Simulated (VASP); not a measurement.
# InP (F-43m) in VASP: notebook

Runs on InP. Level: PBE+D3(BJ). Tasks: single point, relaxation of cell and atoms.

All numbers are computed with VASP 6.6.1; they aren't measurements. Logs are shortened: lines on timing, memory, paths and dates and some standing lists are left out, and cuts for length are marked.

## (1) The cell of the first run

It takes space group F-43m (No. 216, cubic). Conventional cell: a = 5.894 Å, b = 5.894 Å, c = 5.894 Å, α = 90.00°, β = 90.00°, γ = 90.00°. Within 3.4 Å of In (site symmetry -43m) lie 4 P at 2.55 Å. Within 3.4 Å of P (site symmetry -43m) lie 4 In at 2.55 Å.

## (2) Single point, PBE+D3(BJ)

File INCAR:

```
ALGO = Normal ; EDIFF = 1E-6
ENCUT = 500 ; GGA = PE
GGA_COMPAT = F ; ISIF = 2
ISMEAR = 0 ; IVDW = 12
LASPH = T ; LCHARG = T
LELF = T ; LREAL = F
LVHAR = T ; LWAVE = F
NBANDS = 16 ; NELM = 120
PREC = Accurate ; SIGMA = 0.02
```

File KPOINTS:

```
k-points
0
Gamma
  8 8 8
```

File POSCAR:

```
InP
1.0
    0.0000000000      2.9471874005      2.9471874005
    2.9471874005      0.0000000000      2.9471874005
    2.9471874005      2.9471874005      0.0000000000
In P
1 1
Direct
    0.0000000000      0.0000000000      0.0000000000
    0.2500000000      0.2500000000      0.2500000000
```

Potentials or basis: VASP PAW PBE potentials, release 64 (In_d, P).

On the command line:

```sh
cat potpaw_PBE.64/In_d/POTCAR potpaw_PBE.64/P/POTCAR > POTCAR
mpirun -np 1 vasp_std > vasp.out
```

OUTCAR:

```text
EDIFF = 1E-6
   ENCUT = 500
   GGA = PE
   ISIF = 2
   ISMEAR = 0
   IVDW = 12
   LASPH = T
   LREAL = F
   NELM = 120
   PREC = Accurate
 IVDW          = 12

 ion  position               nearest neighbor table
   1  0.000  0.000  0.000-   2 2.55   2 2.55   2 2.55   2 2.55
   2  0.250  0.250  0.250-   1 2.55   1 2.55   1 2.55   1 2.55

  LATTYP: Found a face centered cubic cell.
 ALAT       =     5.8943748010

  Lattice vectors:

 A1 = (   0.0000000000,   2.9471874005,   2.9471874005)
 A2 = (   2.9471874005,   0.0000000000,   2.9471874005)
 A3 = (   2.9471874005,   2.9471874005,   0.0000000000)

Analysis of symmetry for initial positions (statically):
=====================================================================
 Subroutine PRICEL returns:
 Original cell was already a primitive cell.

 Routine SETGRP: Setting up the symmetry group for a
 face centered cubic supercell.

 Subroutine GETGRP returns: Found 24 space group operations
 (whereof 24 operations were pure point group operations)
 out of a pool of 48 trial point group operations.

The static configuration has the point symmetry T_d .

Analysis of symmetry for dynamics (positions and initial velocities):
=====================================================================
 Subroutine PRICEL returns:
 Original cell was already a primitive cell.

 Routine SETGRP: Setting up the symmetry group for a
 face centered cubic supercell.

 Subroutine GETGRP returns: Found 24 space group operations
 (whereof 24 operations were pure point group operations)
 out of a pool of 48 trial point group operations.

The dynamic configuration has the point symmetry T_d .

 Subroutine INISYM returns: Found 24 space group operations
 (whereof 24 operations are pure point group operations),
 and found     1 'primitive' translations

----------------------------------------------------------------------------------------

                                     Primitive cell

  volume of cell :      51.1980

  direct lattice vectors                    reciprocal lattice vectors
     0.000000000  2.947187400  2.947187400    -0.169653277  0.169653277  0.169653277
     2.947187400  0.000000000  2.947187400     0.169653277 -0.169653277  0.169653277
     2.947187400  2.947187400  0.000000000     0.169653277  0.169653277 -0.169653277

  length of vectors
     4.167952393  4.167952393  4.167952393     0.293848095  0.293848095  0.293848095

  position of ions in fractional coordinates (direct lattice)
     0.000000000  0.000000000  0.000000000
     0.250000000  0.250000000  0.250000000

[... 77 lines left out ...]
   LREAL  =      F    real-space projection
   EDIFFG = 0.1E-04   stopping-criterion for IOM
   NSW    =      0    number of steps for IOM
   IBRION =     -1    ionic relax: 0-MD 1-quasi-New 2-CG
   NFREE  =      0    steps in history (QN), initial steepest desc. (CG)
   ISIF   =      2    stress and relaxation
   ISYM   =      2    0-nonsym 1-usesym 2-fastsym
   POTIM  = 0.5000    time-step for ionic-motion
   TEBEG  =    0.0;   TEEND  =   0.0 temperature during run
   PSTRESS=    0.0 pullay stress
   NELECT =      18.0000    total number of electrons
   NUPDOWN=      -1.0000    fix difference up-down
   EMIN   =  10.00;   EMAX   =-10.00  energy-range for DOS
   EFERMI =   0.00;   METHOD = LEGACY
   ISMEAR =     0;   SIGMA  =   0.02  broadening in eV -4-tet -1-fermi 0-gaus
   EFERMI_NEDOS =   21; number of points for ismear=-14 and -15
   IALGO  =     38    algorithm
   IMIX   =      4    mixing-type and parameters
     AMIX     =   0.40;   BMIX     =  1.00
     AMIX_MAG =   1.60;   BMIX_MAG =  1.00
  volume/ion in A,a.u.               =      25.60       172.75
  Fermi-wavevector in a.u.,A,eV,Ry     =   1.155441  2.183468 18.164387  1.335045
  Thomas-Fermi vector in A             =   2.292070
   LORBIT       =      0    0 simple, 1 ext, 2 COOP (PROOUT), +10 PAW based schemes
   GGA     = PE    functional components
   LHFCALC =     F    Hartree Fock is set to
   AEXX    =    0.0000 exact exchange contribution
   IVDW    =    12    specifies the selected vdW correction
   LEPSILON=     F    determine dielectric tensor
   LRPA    =     F    only Hartree local field effects (RPA)
 non-spin polarized calculation
 Gauss-broadening in eV      SIGMA  =   0.02
  energy-cutoff  :      500.00
  volume of cell :       51.20
 maximum number of plane-waves:      1316
   NGX = 15   NGY = 15   NGZ = 15

 number of electron      18.0000000 magnetization

 Free energy of the ion-electron system (eV)
  ---------------------------------------------------
  ext. energy  EPLUGINS =         0.00000000
  ---------------------------------------------------
  free energy    TOTEN  =        -8.39540067 eV

  energy without entropy =       -8.39540067  energy(sigma->0) =       -8.39540067

 E-fermi :   5.1536     XC(G=0):  -9.2077

 val. band max:        5.0041531426   @ k =   0.0000   0.0000   0.0000
 cond. band min:       5.6231735630   @ k =   0.0000   0.0000   0.0000
 fundamental gap:      0.6190204204
 Fermi energy:         5.1536254857

 k-point     1 :       0.0000    0.0000    0.0000
  band No.  band energies     occupation
      1      -9.1489      2.00000
      2      -9.1489      2.00000
      3      -9.1489      2.00000
      4      -9.0052      2.00000
      5      -9.0052      2.00000
      6      -6.3977      2.00000
[... 433 lines left out ...]
      3      -9.0842      2.00000
      4      -9.0101      2.00000
      5      -8.9928      2.00000
      6      -4.4213      2.00000
[... 8 lines left out ...]
     15      15.6674      0.00000
     16      16.2696      0.00000

 [... further k-points ...]

------------------------ aborting loop because EDIFF is reached ----------------------------------------

 Edisp (eV)   -0.61559

 E8    (eV) :    -0.2736

  FORCE on cell =-STRESS in cart. coord.  units (eV):
  Direction    XX          YY          ZZ          XY          YZ          ZX
  --------------------------------------------------------------------------------------
  -------------------------------------------------------------------------------------
  Total      -0.02693    -0.02693    -0.02693     0.00000     0.00000    -0.00000
  in kB      -0.84276    -0.84276    -0.84276     0.00000     0.00000    -0.00000
  external pressure =       -0.84 kB  Pullay stress =        0.00 kB

 VOLUME and BASIS-vectors are now :
 -----------------------------------------------------------------------------
  energy-cutoff  :      500.00
  volume of cell :       51.20
      direct lattice vectors                 reciprocal lattice vectors
     0.000000000  2.947187400  2.947187400    -0.169653277  0.169653277  0.169653277
     2.947187400  0.000000000  2.947187400     0.169653277 -0.169653277  0.169653277
     2.947187400  2.947187400  0.000000000     0.169653277  0.169653277 -0.169653277

 POSITION                                       TOTAL-FORCE (eV/Angst)
 -----------------------------------------------------------------------------------
      0.00000      0.00000      0.00000         0.000000      0.000000      0.000000
      1.47359      1.47359      1.47359        -0.000000     -0.000000     -0.000000
 -----------------------------------------------------------------------------------
    total drift:                                0.000000      0.000000     -0.000000

  FREE ENERGIE OF THE ION-ELECTRON SYSTEM (eV)
  ---------------------------------------------------
  free  energy   TOTEN  =        -9.0109872690 eV

  energy  without entropy=       -9.0109872690  energy(sigma->0) =       -9.01098727
```

OSZICAR:

```text
N       E                     dE             d eps       ncg     rms          rms(c)
DAV:   1     0.113019137002E+03    0.11302E+03   -0.83087E+03   928   0.124E+03
DAV:   2    -0.131471650811E+01   -0.11433E+03   -0.10974E+03  1048   0.298E+02
DAV:   3    -0.861251066133E+01   -0.72978E+01   -0.72704E+01  1176   0.734E+01
DAV:   4    -0.880308915745E+01   -0.19058E+00   -0.19053E+00  1184   0.130E+01
DAV:   5    -0.881032954281E+01   -0.72404E-02   -0.72402E-02  1368   0.214E+00    0.554E+00
DAV:   6    -0.842171118859E+01    0.38862E+00   -0.61898E-01  1464   0.126E+01    0.333E+00
DAV:   7    -0.839408465007E+01    0.27627E-01   -0.15625E-01  1376   0.309E+00    0.124E+00
DAV:   8    -0.839454566731E+01   -0.46102E-03   -0.15094E-02  1168   0.144E+00    0.307E-01
DAV:   9    -0.839518444799E+01   -0.63878E-03   -0.13196E-03  1136   0.395E-01    0.151E-01
DAV:  10    -0.839532522257E+01   -0.14077E-03   -0.22961E-04  1416   0.189E-01    0.988E-02
DAV:  11    -0.839540103861E+01   -0.75816E-04   -0.11168E-04  1056   0.889E-02    0.393E-02
DAV:  12    -0.839540066726E+01    0.37135E-06   -0.75389E-06  1136   0.288E-02
   1 F= -.90109873E+01 E0= -.90109873E+01  d E =-.365375E-28
```

stdout:

```text
POSCAR found type information on POSCAR InP
 POSCAR found :  2 types and       2 ions
 scaLAPACK will be used
 LDA part: xc-table for (Slater+PW92), standard interpolation
 POSCAR, INCAR and KPOINTS ok, starting setup
 FFT: planning ... GRIDC
 FFT: planning ... GRID_SOFT
 FFT: planning ... GRID
 WAVECAR not read
 entering main loop
```

Run time: 32 s. Hardware: 1 thread of Intel Xeon 8259CL, shared host; peak memory 0.18 GiB.

What came out:

```yaml
Free_energy: -9.0110 eV
Pressure: -0.1 GPa
Band_gap_on_the_k_mesh: 0.62 eV
Dispersion_energy_per_atom: -0.308 eV
```

Caveat: semilocal functionals underestimate gaps, and a narrow one can read as zero; spin-orbit coupling is left out, which moves the levels of the heavy elements.

## (3) Single point, PBE+D3(BJ)

File INCAR:

```
SYSTEM = InP
ALGO     = Normal         ! electronic algorithm
EDIFF    = 1E-6           ! SCF threshold, eV
ENCUT    = 500            ! plane-wave cutoff, eV
GGA      = PE             ! functional
GGA_COMPAT= .False.      
ISIF     = 2              ! what is computed and relaxed
ISMEAR   = 0              ! smearing method
IVDW     = 12             ! dispersion correction
LASPH    = .True.         ! aspherical terms in the spheres
LCHARG   = .False.        ! write CHGCAR
LREAL    = .False.        ! projectors in reciprocal space
LWAVE    = .False.        ! write WAVECAR
NBANDS   = 16             ! bands
NELM     = 120            ! most SCF steps
PREC     = Accurate       ! precision mode
SIGMA    = 0.02           ! smearing width, eV
```

File KPOINTS:

```
k-points
0
Gamma
  8 8 8
  0 0 0
```

POSCAR is that of step 2.

Potentials or basis: VASP PAW PBE potentials, release 64 (In_d, P).

On the command line:

```sh
cat potpaw_PBE.64/In_d/POTCAR potpaw_PBE.64/P/POTCAR > POTCAR
mpirun -np 1 vasp_std > vasp.out
```

It took 32 s on 1 thread of Intel Xeon 8259CL, shared host; peak memory 0.18 GiB.

It converged, with:

| Property | Result |
| --- | --- |
| Free energy | -9.0110 eV |
| Pressure | -0.1 GPa |
| Band gap on the k mesh | 0.62 eV |
| Dispersion energy per atom | -0.308 eV |

Levels at points of the mesh, in eV from the valence-band top:
```tsv
k point	band 5	band 6	band 7	band 8	band 9	band 10	band 11	band 12	band 13	band 14
(0.00, 0.00, 0.00)	-14.01	-11.40	0.00	0.00	0.00	0.62	4.09	4.09	4.09	8.50
(0.50, 0.00, 0.00)	-14.00	-9.73	-5.64	-0.95	-0.95	1.46	4.81	4.81	7.07	9.40
(0.50, 0.50, 0.00)	-13.98	-9.10	-5.68	-2.26	-2.26	1.79	2.27	9.11	9.48	9.48
```

Caveat: semilocal functionals underestimate gaps, and a narrow one can read as zero; spin-orbit coupling is left out, which moves the levels of the heavy elements.

## (4) Relaxation of cell and atoms, PBE+D3(BJ)

This run uses another cell than the first one, of 25.54 Å³/atom.

File INCAR:

```
  PREC = Accurate
  ENCUT = 500
  EDIFF = 1E-7
  ISMEAR = 0
  SIGMA = 0.02
  LREAL = F
  LASPH = T
  NELM = 120
  ALGO = Normal
  ISIF = 3
  LWAVE = F
  LCHARG = F
  GGA = PE
  IVDW = 12
  IBRION = 2
  NSW = 100
  EDIFFG = -0.002
  GGA_COMPAT = F
  NELMIN = 4
```

File KPOINTS:

```
Automatic mesh
0
Gamma
  8 8 8
```

File POSCAR:

```
InP
1.0
    0.0000000000      2.9450000000      2.9450000000
    2.9450000000      0.0000000000      2.9450000000
    2.9450000000      2.9450000000      0.0000000000
In P
1 1
Direct
    0.0000000000      0.0000000000      0.0000000000
    0.2500000000      0.2500000000      0.2500000000
```

On the command line:

```sh
cat potpaw_PBE.64/In_d/POTCAR potpaw_PBE.64/P/POTCAR > POTCAR
mpirun -np 1 vasp_std > vasp.out
```

It took 76 s on 1 thread of Intel Xeon 8259CL, shared host; peak memory 0.19 GiB.

Results (log left out):

| Item | Value |
| --- | --- |
| Free energy | -9.0110 eV |
| Relaxed volume | 25.57 Å³/atom |
| Relaxed cell | a = 4.166 Å, b = 4.166 Å, c = 4.166 Å, α = 60.00°, β = 60.00°, γ = 60.00° |
| Space group after relaxing (to 0.1 Å) | F-43m (No. 216) |
| Energy gained by relaxing | 0.0 meV/atom |
| Ionic steps | 3 |
| Pressure after relaxing | 0.0 GPa |
| Band gap on the k mesh | 0.63 eV |
| Dispersion energy per atom | -0.308 eV |

Final structure:
```yaml
crystal:
  lattice:
    - [0.00000, 2.94592, 2.94592]
    - [2.94592, 0.00000, 2.94592]
    - [2.94592, 2.94592, 0.00000]
  atoms:
    - { symbol: In, position: [0.00000, 0.00000, 0.00000] }
    - { symbol: P, position: [0.25000, 0.25000, 0.25000] }
```

Levels at points of the mesh, in eV from the valence-band top:
```tsv
k point	band 6	band 7	band 8	band 9	band 10	band 11	band 12	band 13
(0.00, 0.00, 0.00)	-11.41	0.00	0.00	0.00	0.63	4.09	4.09	4.09
(0.50, 0.00, 0.00)	-9.74	-5.65	-0.95	-0.95	1.46	4.81	4.81	7.07
(0.50, 0.50, 0.00)	-9.10	-5.68	-2.27	-2.27	1.79	2.27	9.12	9.49
```

Caveat: semilocal functionals underestimate gaps, and a narrow one can read as zero; spin-orbit coupling is left out, which moves the levels of the heavy elements.
